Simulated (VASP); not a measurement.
# HgTe (P3_121) in VASP: single point with PBEsol

Aim: the single point of HgTe with PBEsol.

Program: VASP 6.6.1. These are calculated values, not measurements. Logs are shortened: lines on timing, memory, paths and dates and some standing lists are left out, and cuts for length are marked.

## 1. The cell of the first run

Symmetry: P3_121, No. 152, trigonal system. Conventional cell: a = 4.655 Å, b = 4.655 Å, c = 10.423 Å, α = 90.00°, β = 90.00°, γ = 120.00°. Hg (site symmetry 2) has 6 Te at 2.72 to 3.69 Å within 3.7 Å. Within 3.7 Å of Te (site symmetry 2) lie 6 Hg at 2.72 to 3.69 Å.

## 2. Single point, PBEsol

INCAR reads:

```
SYSTEM = HgTe
PREC = Accurate
ENCUT = 500
EDIFF = 1E-6
ISMEAR = 0
SIGMA = 0.01
LREAL = .FALSE.
LASPH = .TRUE.
NELM = 120
ALGO = Normal
ISIF = 2
LWAVE = .FALSE.
LCHARG = .FALSE.
GGA = PS
NBANDS = 36
GGA_COMPAT = .FALSE.
```

KPOINTS reads:

```
regular mesh
0
G
  6 6 2
  0 0 0
```

POSCAR reads:

```
HgTe
1.0
    4.6554380000      0.0000000000      0.0000000000
   -2.3277190000      4.0317275737      0.0000000000
    0.0000000000      0.0000000000     10.4231890000
Hg Te
3 3
Direct
    0.3161420000      0.3161420000      0.0000000000
    0.0000000000      0.6838580000      0.6666666667
    0.6838580000      0.0000000000      0.3333333333
    0.4855710000      0.4855710000      0.5000000000
    0.0000000000      0.5144290000      0.1666666667
    0.5144290000      0.0000000000      0.8333333333
```

Potentials or basis: VASP PAW PBE potentials, release 64 (Hg, Te).

Command:

```bash
$ cat potpaw_PBE.64/Hg/POTCAR potpaw_PBE.64/Te/POTCAR > POTCAR
$ mpirun -np 1 vasp_std > vasp.out
```

OUTCAR:

```text
SYSTEM = HgTe
   PREC = Accurate
   ENCUT = 500
   EDIFF = 1E-6
   ISMEAR = 0
   LREAL = .FALSE.
   LASPH = .TRUE.
   NELM = 120
   ISIF = 2
   GGA = PS

 ion  position               nearest neighbor table
   1  0.316  0.316  0.000-   6 2.72   5 2.72   6 3.33   5 3.33   5 3.69   6 3.69
   2  0.000  0.684  0.667-   6 2.72   4 2.72   6 3.33   4 3.33   6 3.69   4 3.69
   3  0.684  0.000  0.333-   5 2.72   4 2.72   5 3.33   4 3.33   5 3.69   4 3.69
   4  0.486  0.486  0.500-   3 2.72   2 2.72   3 3.33   2 3.33   2 3.69   3 3.69
   5  0.000  0.514  0.167-   3 2.72   1 2.72   3 3.33   1 3.33   3 3.69   1 3.69
   6  0.514  0.000  0.833-   2 2.72   1 2.72   2 3.33   1 3.33   2 3.69   1 3.69

  LATTYP: Found a hexagonal cell.
 ALAT       =     4.6554380000
 C/A-ratio  =     2.2389276798

  Lattice vectors:

 A1 = (   4.6554380000,   0.0000000000,   0.0000000000)
 A2 = (  -2.3277190000,   4.0317275737,   0.0000000000)
 A3 = (   0.0000000000,   0.0000000000,  10.4231890000)

Analysis of symmetry for initial positions (statically):
=====================================================================
 Subroutine PRICEL returns:
 Original cell was already a primitive cell.

 Routine SETGRP: Setting up the symmetry group for a
 hexagonal supercell.

 Subroutine GETGRP returns: Found  6 space group operations
 (whereof  2 operations were pure point group operations)
 out of a pool of 24 trial point group operations.

The static configuration has the point symmetry C_2 .
 The point group associated with its full space group is D_3 .

Analysis of symmetry for dynamics (positions and initial velocities):
=====================================================================
 Subroutine PRICEL returns:
 Original cell was already a primitive cell.

 Routine SETGRP: Setting up the symmetry group for a
 hexagonal supercell.

 Subroutine GETGRP returns: Found  6 space group operations
 (whereof  2 operations were pure point group operations)
 out of a pool of 24 trial point group operations.

The dynamic configuration has the point symmetry C_2 .
 The point group associated with its full space group is D_3 .

 Subroutine INISYM returns: Found  6 space group operations
 (whereof  2 operations are pure point group operations),
 and found     1 'primitive' translations

----------------------------------------------------------------------------------------

                                     Primitive cell

  volume of cell :     195.6376

  direct lattice vectors                    reciprocal lattice vectors
     4.655438000  0.000000000  0.000000000     0.214802560  0.124016316  0.000000000
    -2.327719000  4.031727574  0.000000000     0.000000000  0.248032632  0.000000000
     0.000000000  0.000000000 10.423189000     0.000000000  0.000000000  0.095939928

  length of vectors
     4.655438000  4.655438000 10.423189000     0.248032632  0.248032632  0.095939928

  position of ions in fractional coordinates (direct lattice)
     0.316142000  0.316142000  0.000000000
     0.000000000  0.683858000  0.666666667
     0.683858000  0.000000000  0.333333333
     0.485571000  0.485571000  0.500000000
     0.000000000  0.514429000  0.166666667
     0.514429000  0.000000000  0.833333333

  ion indices of the primitive-cell ions
   primitive index   ion index
                 1           1
                 2           2
                 3           3
                 4           4
                 5           5
                 6           6

----------------------------------------------------------------------------------------

 KPOINTS: regular mesh

Automatic generation of k-mesh.
 Grid dimensions read from file:
 generate k-points for:    6    6    2

 Generating k-lattice:

  Cartesian coordinates                     Fractional coordinates (reciprocal lattice)
     0.035800427  0.020669386  0.000000000     0.166666667  0.000000000  0.000000000
     0.000000000  0.041338772  0.000000000     0.000000000  0.166666667  0.000000000
     0.000000000  0.000000000  0.047969964     0.000000000  0.000000000  0.500000000

  Length of vectors
     0.041338772  0.041338772  0.047969964

  Shift w.r.t. Gamma in fractional coordinates (k-lattice)
     0.000000000  0.000000000  0.000000000

 Subroutine IBZKPT returns following result:
 ===========================================

 Found     14 irreducible k-points:

 Following reciprocal coordinates:
            Coordinates               Weight
  0.000000  0.000000  0.000000      1.000000
  0.166667  0.000000  0.000000      6.000000
  0.333333  0.000000  0.000000      6.000000
  0.500000 -0.000000  0.000000      3.000000
  0.166667  0.166667  0.000000      6.000000
  0.333333  0.166667  0.000000     12.000000
  0.333333  0.333333  0.000000      2.000000
  0.000000  0.000000  0.500000      1.000000
  0.166667  0.000000  0.500000      6.000000
  0.333333  0.000000  0.500000      6.000000
  0.500000 -0.000000  0.500000      3.000000
  0.166667  0.166667  0.500000      6.000000
  0.333333  0.166667  0.500000     12.000000
  0.333333  0.333333  0.500000      2.000000
   k-points           NKPTS =     14   k-points in BZ     NKDIM =     14   number of bands    NBANDS=     36
   number of dos      NEDOS =    301   number of ions     NIONS =      6
   total plane-waves  NPLWV = 103680
   dimension x,y,z NGX =    36 NGY =   36 NGZ =   80
   dimension x,y,z NGXF=    72 NGYF=   72 NGZF=  160
   ions per type =               3   3
   NGX,Y,Z   is equivalent  to a cutoff of  12.86, 12.86, 12.76 a.u.
   NGXF,Y,Z  is equivalent  to a cutoff of  25.71, 25.71, 25.52 a.u.
 SYSTEM =  HgTe
   PREC   = accura    normal or accurate (medium, high low for compatibility)
   ISTART =      0    job   : 0-new  1-cont  2-samecut
   ICHARG =      2    charge: 1-file 2-atom 10-const
   ISPIN  =      1    spin polarized calculation?
   LNONCOLLINEAR =      F non collinear calculations
   LSORBIT =      F    spin-orbit coupling
   LASPH  =      T    aspherical Exc in radial PAW
   ENCUT  =  500.0 eV  36.75 Ry    6.06 a.u.   8.49  8.49 19.00*2*pi/ulx,y,z
   NELM   =    120;   NELMIN=  2; NELMDL= -5     # of ELM steps
   EDIFF  = 0.1E-05   stopping-criterion for ELM
   LREAL  =      F    real-space projection
   EDIFFG = 0.1E-04   stopping-criterion for IOM
   NSW    =      0    number of steps for IOM
   IBRION =     -1    ionic relax: 0-MD 1-quasi-New 2-CG
   NFREE  =      0    steps in history (QN), initial steepest desc. (CG)
   ISIF   =      2    stress and relaxation
   ISYM   =      2    0-nonsym 1-usesym 2-fastsym
   POTIM  = 0.5000    time-step for ionic-motion
   TEBEG  =    0.0;   TEEND  =   0.0 temperature during run
   PSTRESS=    0.0 pullay stress
   NELECT =      54.0000    total number of electrons
   NUPDOWN=      -1.0000    fix difference up-down
   EMIN   =  10.00;   EMAX   =-10.00  energy-range for DOS
   EFERMI =   0.00;   METHOD = LEGACY
   ISMEAR =     0;   SIGMA  =   0.01  broadening in eV -4-tet -1-fermi 0-gaus
   EFERMI_NEDOS =   21; number of points for ismear=-14 and -15
   IALGO  =     38    algorithm
   IMIX   =      4    mixing-type and parameters
     AMIX     =   0.40;   BMIX     =  1.00
     AMIX_MAG =   1.60;   BMIX_MAG =  1.00
  volume/ion in A,a.u.               =      32.61       220.04
  Fermi-wavevector in a.u.,A,eV,Ry     =   1.065914  2.014284 15.458554  1.136172
  Thomas-Fermi vector in A             =   2.201481
   LORBIT       =      0    0 simple, 1 ext, 2 COOP (PROOUT), +10 PAW based schemes
   GGA     = PS    functional components
   LHFCALC =     F    Hartree Fock is set to
   AEXX    =    0.0000 exact exchange contribution
   IVDW    =     0    specifies the selected vdW correction
   LEPSILON=     F    determine dielectric tensor
   LRPA    =     F    only Hartree local field effects (RPA)
 non-spin polarized calculation
 Gauss-broadening in eV      SIGMA  =   0.01
  energy-cutoff  :      500.00
  volume of cell :      195.64
 maximum number of plane-waves:      5018
 NGX is ok and might be reduce to    36
   NGX = 17   NGY = 17   NGZ = 39

 number of electron      53.9999996 magnetization

 Free energy of the ion-electron system (eV)
  ---------------------------------------------------
  ext. energy  EPLUGINS =         0.00000000
  ---------------------------------------------------
  free energy    TOTEN  =       -12.75811859 eV

  energy without entropy =      -12.75811859  energy(sigma->0) =      -12.75811859

 E-fermi :   3.1901     XC(G=0):  -9.2872

 val. band max:        3.1024722667   @ k =   0.0000   0.0000   0.5000
 cond. band min:       3.6931284748   @ k =   0.0000   0.0000   0.0000
 fundamental gap:      0.5906562080
 Fermi energy:         3.1900734702

 k-point     1 :       0.0000    0.0000    0.0000
  band No.  band energies     occupation
      1      -8.8055      2.00000
      2      -7.9564      2.00000
      3      -7.9564      2.00000
      4      -4.1735      2.00000
      5      -4.1735      2.00000
      6      -3.9008      2.00000
[... 28 lines left out ...]
     35       7.5754      0.00000
     36       8.3164      0.00000

 k-point     2 :       0.1667    0.0000    0.0000
  band No.  band energies     occupation
      1      -8.6779      2.00000
      2      -7.9376      2.00000
      3      -7.9023      2.00000
      4      -4.2014      2.00000
      5      -4.1862      2.00000
      6      -3.8750      2.00000
[... 28 lines left out ...]
     35       7.7951      0.00000
     36       8.2918      0.00000

 k-point     3 :       0.3333    0.0000    0.0000
  band No.  band energies     occupation
      1      -8.3757      2.00000
      2      -7.9241      2.00000
      3      -7.7897      2.00000
      4      -4.1940      2.00000
      5      -4.1579      2.00000
      6      -3.8738      2.00000
[... 28 lines left out ...]
     35       8.5988      0.00000
     36       9.0127      0.00000

 k-point     4 :       0.5000   -0.0000    0.0000
  band No.  band energies     occupation
      1      -8.1674      2.00000
      2      -7.9566      2.00000
      3      -7.7335      2.00000
      4      -4.1640      2.00000
      5      -4.1167      2.00000
      6      -3.8858      2.00000
[... 28 lines left out ...]
     35       8.8036      0.00000
     36       9.2259      0.00000

 k-point     5 :       0.1667    0.1667    0.0000
  band No.  band energies     occupation
      1      -8.4612      2.00000
      2      -7.9052      2.00000
      3      -7.8357      2.00000
      4      -4.2053      2.00000
      5      -4.1749      2.00000
      6      -3.8129      2.00000
[... 265 lines left out ...]
 k-point    12 :       0.1667    0.1667    0.5000
  band No.  band energies     occupation
      1      -8.3071      2.00000
      2      -8.2622      2.00000
      3      -7.6163      2.00000
      4      -4.4590      2.00000
      5      -3.8854      2.00000
      6      -3.7854      2.00000
[... 28 lines left out ...]
     35       8.6158      0.00000
     36       8.7907      0.00000

 k-point    13 :       0.3333    0.1667    0.5000
  band No.  band energies     occupation
      1      -8.1273      2.00000
      2      -8.0313      2.00000
      3      -7.7000      2.00000
      4      -4.4280      2.00000
      5      -3.8396      2.00000
      6      -3.7915      2.00000
[... 28 lines left out ...]
     35       8.5517      0.00000
     36       9.2196      0.00000

 k-point    14 :       0.3333    0.3333    0.5000
  band No.  band energies     occupation
      1      -8.0017      2.00000
      2      -8.0017      2.00000
      3      -7.7419      2.00000
      4      -4.4191      2.00000
      5      -3.7792      2.00000
      6      -3.7792      2.00000
[... 28 lines left out ...]
     35       8.9608      0.00000
     36       8.9608      0.00000

------------------------ aborting loop because EDIFF is reached ----------------------------------------

  FORCE on cell =-STRESS in cart. coord.  units (eV):
  Direction    XX          YY          ZZ          XY          YZ          ZX
  --------------------------------------------------------------------------------------
  -------------------------------------------------------------------------------------
  Total       -1.7834118     -1.7834118     -2.1187324      0.0000000      0.0000000     -0.0000000
  in kB      -14.6052797    -14.6052797    -17.3513934      0.0000000      0.0000000     -0.0000000
  external PRESSURE =     -15.5206509 kB  Pullay stress =       0.0000000 kB

 VOLUME and BASIS-vectors are now :
 -----------------------------------------------------------------------------
  energy-cutoff  :      500.00
  volume of cell :      195.64
      direct lattice vectors                 reciprocal lattice vectors
     4.655438000  0.000000000  0.000000000     0.214802560  0.124016316  0.000000000
    -2.327719000  4.031727574  0.000000000     0.000000000  0.248032632  0.000000000
     0.000000000  0.000000000 10.423189000     0.000000000  0.000000000  0.095939928

 POSITION                                       TOTAL-FORCE (eV/Angst)
 -----------------------------------------------------------------------------------
      0.73589      1.27460      0.00000         0.013284      0.023009     -0.000000
     -1.59183      2.75713      6.94879         0.013284     -0.023009      0.000000
      3.18366      0.00000      3.47440        -0.026568     -0.000000     -0.000000
      1.13027      1.95769      5.21159        -0.011040     -0.019123     -0.000000
     -1.19745      2.07404      1.73720        -0.011040      0.019123     -0.000000
      2.39489      0.00000      8.68599         0.022081     -0.000000     -0.000000
 -----------------------------------------------------------------------------------
    total drift:                                0.000002      0.000003      0.000000

  FREE ENERGIE OF THE ION-ELECTRON SYSTEM (eV)
  ---------------------------------------------------
  free  energy   TOTEN  =       -12.7581185930 eV

  energy  without entropy=      -12.7581185930  energy(sigma->0) =      -12.75811859
```

It took 3.8 min on 1 thread of Intel Xeon 8481C, shared host; peak memory 0.34 GiB.

Results:

- Free energy: -12.7581 eV
- Pressure: -1.6 GPa
- Largest force: 0.027 eV/Å
- Band gap on the k mesh: 0.59 eV (least direct gap 0.77 eV)

Forces in eV/Å, atoms in the order of the input:
```
Hg   0.013  0.023  0.000
Hg   0.013 -0.023  0.000
Hg  -0.027  0.000  0.000
Te  -0.011 -0.019  0.000
Te  -0.011  0.019  0.000
Te   0.022  0.000  0.000
```

Caveat: the PAW data sets were made with another functional, which shifts forces and pressure a little; spin-orbit coupling is left out, which moves the levels of the heavy elements. A k mesh can miss the band edges.
